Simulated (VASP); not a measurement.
# TiO2 (Pnnm) in VASP: single point with LDA

Aim: the single point of TiO2 with LDA.

Everything below comes from runs of VASP 6.6.1. Logs are shortened: lines on timing, memory, paths and dates and some standing lists are left out, and cuts for length are marked.

## Step 1: The cell of the first run

The typed cell holds 6 atoms: a = 4.548 Å, b = 4.549 Å, c = 2.917 Å, α = 90.00°, β = 90.00°, γ = 90.00°.

## Step 2: Single point, LDA

The input, INCAR:

```
SYSTEM = TiO2
ALGO = Normal
EDIFF = 1E-6
ENCUT = 520
GGA = CA
ISIF = 2
ISMEAR = 0
LASPH = .True.
LCHARG = .False.
LREAL = .False.
LWAVE = .False.
NBANDS = 33
NELM = 80
PREC = Accurate
SIGMA = 0.02
```

The input, KPOINTS:

```
k-points
0
Gamma
  6 6 10
  0 0 0
```

The input, POSCAR:

```
TiO2
1.0
    4.5483540750      0.0000000000      0.0000000000
    0.0000000000      4.5493637632      0.0000000000
    0.0000000000      0.0000000000      2.9167391027
Ti O
2 4
Direct
    0.5000000000      0.5000000000      0.5000000000
    0.0000000000      0.0000000000      0.0000000000
    0.3038885584      0.3041220303      0.0000000000
    0.8038885584      0.1958779697      0.5000000000
    0.1961114416      0.8041220303      0.5000000000
    0.6961114416      0.6958779697      0.0000000000
```

Potentials or basis: VASP PAW LDA potentials, release 64 (Ti_sv, O).

Run with:

```sh
> cat potpaw_LDA.64/Ti_sv/POTCAR potpaw_LDA.64/O/POTCAR > POTCAR
> mpirun -np 1 vasp_std > vasp.out
```

OUTCAR:

```text
SYSTEM = TiO2
   EDIFF = 1E-6
   ENCUT = 520
   GGA = CA
   ISIF = 2
   ISMEAR = 0
   LASPH = .True.
   LREAL = .False.
   NELM = 80
   PREC = Accurate

 ion  position               nearest neighbor table
   1  0.500  0.500  0.500-   3 1.93   6 1.93   3 1.93   6 1.93   5 1.96   4 1.96
   2  0.000  0.000  0.000-   4 1.93   5 1.93   4 1.93   5 1.93   3 1.96   6 1.96
   3  0.304  0.304  0.000-   1 1.93   1 1.93   2 1.96
   4  0.804  0.196  0.500-   2 1.93   2 1.93   1 1.96
   5  0.196  0.804  0.500-   2 1.93   2 1.93   1 1.96
   6  0.696  0.696  0.000-   1 1.93   1 1.93   2 1.96

  LATTYP: Found a simple orthorhombic cell.
 ALAT       =     2.9167391027
 B/A-ratio  =     1.5593969549
 C/A-ratio  =     1.5597431251

  Lattice vectors:

 A1 = (   0.0000000000,   0.0000000000,   2.9167391027)
 A2 = (   4.5483540750,   0.0000000000,   0.0000000000)
 A3 = (   0.0000000000,   4.5493637632,   0.0000000000)

Analysis of symmetry for initial positions (statically):
=====================================================================
 Subroutine PRICEL returns:
 Original cell was already a primitive cell.

 Routine SETGRP: Setting up the symmetry group for a
 simple orthorhombic supercell.

 Subroutine GETGRP returns: Found  8 space group operations
 (whereof  4 operations were pure point group operations)
 out of a pool of  8 trial point group operations.

The static configuration has the point symmetry C_2h.
 The point group associated with its full space group is D_2h.

Analysis of symmetry for dynamics (positions and initial velocities):
=====================================================================
 Subroutine PRICEL returns:
 Original cell was already a primitive cell.

 Routine SETGRP: Setting up the symmetry group for a
 simple orthorhombic supercell.

 Subroutine GETGRP returns: Found  8 space group operations
 (whereof  4 operations were pure point group operations)
 out of a pool of  8 trial point group operations.

The dynamic configuration has the point symmetry C_2h.
 The point group associated with its full space group is D_2h.

 Subroutine INISYM returns: Found  8 space group operations
 (whereof  4 operations are pure point group operations),
 and found     1 'primitive' translations

----------------------------------------------------------------------------------------

                                     Primitive cell

  volume of cell :      60.3535

  direct lattice vectors                    reciprocal lattice vectors
     4.548354075  0.000000000  0.000000000     0.219859752  0.000000000  0.000000000
     0.000000000  4.549363763  0.000000000     0.000000000  0.219810956  0.000000000
     0.000000000  0.000000000  2.916739103     0.000000000  0.000000000  0.342848628

  length of vectors
     4.548354075  4.549363763  2.916739103     0.219859752  0.219810956  0.342848628

  position of ions in fractional coordinates (direct lattice)
     0.500000000  0.500000000  0.500000000
     0.000000000  0.000000000  0.000000000
     0.303888558  0.304122030  0.000000000
     0.803888558  0.195877970  0.500000000
     0.196111442  0.804122030  0.500000000
     0.696111442  0.695877970  0.000000000

  ion indices of the primitive-cell ions
   primitive index   ion index
                 1           1
                 2           2
                 3           3
                 4           4
                 5           5
                 6           6

----------------------------------------------------------------------------------------

 KPOINTS: k-points

Automatic generation of k-mesh.
 Grid dimensions read from file:
 generate k-points for:    6    6   10

 Generating k-lattice:

  Cartesian coordinates                     Fractional coordinates (reciprocal lattice)
     0.036643292  0.000000000  0.000000000     0.166666667  0.000000000  0.000000000
     0.000000000  0.036635159  0.000000000     0.000000000  0.166666667  0.000000000
     0.000000000  0.000000000  0.034284863     0.000000000  0.000000000  0.100000000

  Length of vectors
     0.036643292  0.036635159  0.034284863

  Shift w.r.t. Gamma in fractional coordinates (k-lattice)
     0.000000000  0.000000000  0.000000000

 Subroutine IBZKPT returns following result:
 ===========================================

 Found     96 irreducible k-points:

 Following reciprocal coordinates:
            Coordinates               Weight
  0.000000  0.000000  0.000000      1.000000
  0.166667  0.000000  0.000000      2.000000
  0.333333  0.000000  0.000000      2.000000
  0.500000  0.000000  0.000000      1.000000
  0.000000  0.166667  0.000000      2.000000
  0.166667  0.166667  0.000000      4.000000
[... 16 lines left out ...]
  0.333333  0.166667  0.100000      8.000000
  0.500000  0.166667  0.100000      4.000000
 [... further k-points ...]
   k-points           NKPTS =     96   k-points in BZ     NKDIM =     96   number of bands    NBANDS=     33
   number of dos      NEDOS =    301   number of ions     NIONS =      6
   total plane-waves  NPLWV =  31104
   dimension x,y,z NGX =    36 NGY =   36 NGZ =   24
   dimension x,y,z NGXF=    72 NGYF=   72 NGZF=   48
   ions per type =               2   4
   NGX,Y,Z   is equivalent  to a cutoff of  13.16, 13.16, 13.68 a.u.
   NGXF,Y,Z  is equivalent  to a cutoff of  26.32, 26.31, 27.36 a.u.
 SYSTEM =  TiO2
   PREC   = accura    normal or accurate (medium, high low for compatibility)
   ISTART =      0    job   : 0-new  1-cont  2-samecut
   ICHARG =      2    charge: 1-file 2-atom 10-const
   ISPIN  =      1    spin polarized calculation?
   LNONCOLLINEAR =      F non collinear calculations
   LSORBIT =      F    spin-orbit coupling
   LASPH  =      T    aspherical Exc in radial PAW
   ENCUT  =  520.0 eV  38.22 Ry    6.18 a.u.   8.46  8.46  5.42*2*pi/ulx,y,z
   NELM   =     80;   NELMIN=  2; NELMDL= -5     # of ELM steps
   EDIFF  = 0.1E-05   stopping-criterion for ELM
   LREAL  =      F    real-space projection
   EDIFFG = 0.1E-04   stopping-criterion for IOM
   NSW    =      0    number of steps for IOM
   IBRION =     -1    ionic relax: 0-MD 1-quasi-New 2-CG
   NFREE  =      0    steps in history (QN), initial steepest desc. (CG)
   ISIF   =      2    stress and relaxation
   ISYM   =      2    0-nonsym 1-usesym 2-fastsym
   POTIM  = 0.5000    time-step for ionic-motion
   TEBEG  =    0.0;   TEEND  =   0.0 temperature during run
   PSTRESS=    0.0 pullay stress
   NELECT =      48.0000    total number of electrons
   NUPDOWN=      -1.0000    fix difference up-down
   EMIN   =  10.00;   EMAX   =-10.00  energy-range for DOS
   EFERMI =   0.00;   METHOD = LEGACY
   ISMEAR =     0;   SIGMA  =   0.02  broadening in eV -4-tet -1-fermi 0-gaus
   EFERMI_NEDOS =   21; number of points for ismear=-14 and -15
   IALGO  =     38    algorithm
   IMIX   =      4    mixing-type and parameters
     AMIX     =   0.40;   BMIX     =  1.00
     AMIX_MAG =   1.60;   BMIX_MAG =  1.00
  volume/ion in A,a.u.               =      10.06        67.88
  Fermi-wavevector in a.u.,A,eV,Ry     =   1.516775  2.866289 31.301637  2.300605
  Thomas-Fermi vector in A             =   2.626119
   LORBIT       =      0    0 simple, 1 ext, 2 COOP (PROOUT), +10 PAW based schemes
   GGA     = CA    functional components
   LHFCALC =     F    Hartree Fock is set to
   AEXX    =    0.0000 exact exchange contribution
   IVDW    =     0    specifies the selected vdW correction
   LEPSILON=     F    determine dielectric tensor
   LRPA    =     F    only Hartree local field effects (RPA)
 non-spin polarized calculation
 Gauss-broadening in eV      SIGMA  =   0.02
  energy-cutoff  :      520.00
  volume of cell :       60.35
 maximum number of plane-waves:      1640
 NGX is ok and might be reduce to    36
   NGX = 17   NGY = 17   NGZ = 11

 number of electron      48.0000007 magnetization

 Free energy of the ion-electron system (eV)
  ---------------------------------------------------
  ext. energy  EPLUGINS =         0.00000000
  ---------------------------------------------------
  free energy    TOTEN  =       -58.77739489 eV

  energy without entropy =      -58.77739489  energy(sigma->0) =      -58.77739489

 E-fermi :   5.1408     XC(G=0): -12.1712

 val. band max:        4.9158677887   @ k =   0.0000   0.0000   0.0000
 cond. band min:       6.7467823421   @ k =   0.0000   0.0000   0.0000
 fundamental gap:      1.8309145534
 Fermi energy:         5.1408292577

 k-point     1 :       0.0000    0.0000    0.0000
  band No.  band energies     occupation
      1     -51.1603      2.00000
      2     -51.1381      2.00000
      3     -27.9066      2.00000
      4     -27.9066      2.00000
      5     -27.7105      2.00000
      6     -27.7105      2.00000
[... 25 lines left out ...]
     32      11.8186      0.00000
     33      11.8485      0.00000

 k-point     2 :       0.1667    0.0000    0.0000
  band No.  band energies     occupation
      1     -51.1588      2.00000
      2     -51.1396      2.00000
      3     -27.8957      2.00000
      4     -27.8947      2.00000
      5     -27.7239      2.00000
      6     -27.7227      2.00000
[... 25 lines left out ...]
     32      11.7160      0.00000
     33      11.7378      0.00000

 k-point     3 :       0.3333    0.0000    0.0000
  band No.  band energies     occupation
      1     -51.1547      2.00000
      2     -51.1436      2.00000
      3     -27.8664      2.00000
      4     -27.8633      2.00000
      5     -27.7583      2.00000
      6     -27.7550      2.00000
[... 25 lines left out ...]
     32      11.5104      0.00000
     33      11.5525      0.00000

 k-point     4 :       0.5000    0.0000    0.0000
  band No.  band energies     occupation
      1     -51.1492      2.00000
      2     -51.1492      2.00000
      3     -27.8380      2.00000
      4     -27.8380      2.00000
      5     -27.7850      2.00000
      6     -27.7850      2.00000
[... 25 lines left out ...]
     32      11.3181      0.00000
     33      11.4262      0.00000

 k-point     5 :       0.0000    0.1667    0.0000
  band No.  band energies     occupation
      1     -51.1588      2.00000
      2     -51.1396      2.00000
      3     -27.8958      2.00000
      4     -27.8946      2.00000
      5     -27.7239      2.00000
      6     -27.7227      2.00000
[... 604 lines left out ...]
 k-point    22 :       0.1667    0.1667    0.1000
  band No.  band energies     occupation
      1     -51.1522      2.00000
      2     -51.1363      2.00000
      3     -27.8971      2.00000
      4     -27.8507      2.00000
      5     -27.7606      2.00000
      6     -27.7119      2.00000
[... 25 lines left out ...]
     32      11.2776      0.00000
     33      11.6585      0.00000

 k-point    23 :       0.3333    0.1667    0.1000
  band No.  band energies     occupation
      1     -51.1488      2.00000
      2     -51.1397      2.00000
      3     -27.8892      2.00000
      4     -27.8271      2.00000
      5     -27.7873      2.00000
      6     -27.7206      2.00000
[... 25 lines left out ...]
     32      11.1454      0.00000
     33      11.5573      0.00000

 k-point    24 :       0.5000    0.1667    0.1000
  band No.  band energies     occupation
      1     -51.1442      2.00000
      2     -51.1442      2.00000
      3     -27.8607      2.00000
      4     -27.8607      2.00000
      5     -27.7535      2.00000
      6     -27.7535      2.00000
[... 25 lines left out ...]
     32      11.0849      0.00000
     33      11.5176      0.00000

 [... further k-points ...]

------------------------ aborting loop because EDIFF is reached ----------------------------------------

  FORCE on cell =-STRESS in cart. coord.  units (eV):
  Direction    XX          YY          ZZ          XY          YZ          ZX
  --------------------------------------------------------------------------------------
  -------------------------------------------------------------------------------------
  Total        0.3987478      0.3979484      0.6083687      0.0000000      0.0000000      0.0000000
  in kB       10.5853774     10.5641579     16.1500890      0.0000000      0.0000000      0.0000000
  external PRESSURE =      12.4332081 kB  Pullay stress =       0.0000000 kB

 VOLUME and BASIS-vectors are now :
 -----------------------------------------------------------------------------
  energy-cutoff  :      520.00
  volume of cell :       60.35
      direct lattice vectors                 reciprocal lattice vectors
     4.548354075  0.000000000  0.000000000     0.219859752  0.000000000  0.000000000
     0.000000000  4.549363763  0.000000000     0.000000000  0.219810956  0.000000000
     0.000000000  0.000000000  2.916739103     0.000000000  0.000000000  0.342848628

 POSITION                                       TOTAL-FORCE (eV/Angst)
 -----------------------------------------------------------------------------------
      2.27418      2.27468      1.45837         0.000000      0.000000      0.000000
      0.00000      0.00000      0.00000         0.000000      0.000000      0.000000
      1.38219      1.38356      0.00000        -0.030381     -0.030923      0.000000
      3.65637      0.89112      1.45837        -0.030381      0.030923      0.000000
      0.89198      3.65824      1.45837         0.030381     -0.030923      0.000000
      3.16616      3.16580      0.00000         0.030381      0.030923      0.000000
 -----------------------------------------------------------------------------------
    total drift:                                0.000000      0.000000      0.000000

  FREE ENERGIE OF THE ION-ELECTRON SYSTEM (eV)
  ---------------------------------------------------
  free  energy   TOTEN  =       -58.7773948902 eV

  energy  without entropy=      -58.7773948902  energy(sigma->0) =      -58.77739489
```

It took 1.7 min on 1 thread of Intel Xeon Platinum 8488C (Sapphire Rapids), shared host; peak memory 0.26 GiB.

What came out:

```
Free energy            : -58.7774 eV
Pressure               : 1.2 GPa
Largest force          : 0.043 eV/Å
Band gap on the k mesh : 1.83 eV, direct
```

Forces in eV/Å, atoms in the order of the input:
```
Ti   0.000  0.000  0.000
Ti   0.000  0.000  0.000
O   -0.030 -0.031  0.000
O   -0.030  0.031  0.000
O    0.030 -0.031  0.000
O    0.030  0.031  0.000
```

Stress tensor (GPa, compression positive):
```
1.06 0.00 0.00
0.00 1.06 0.00
0.00 0.00 1.62
```
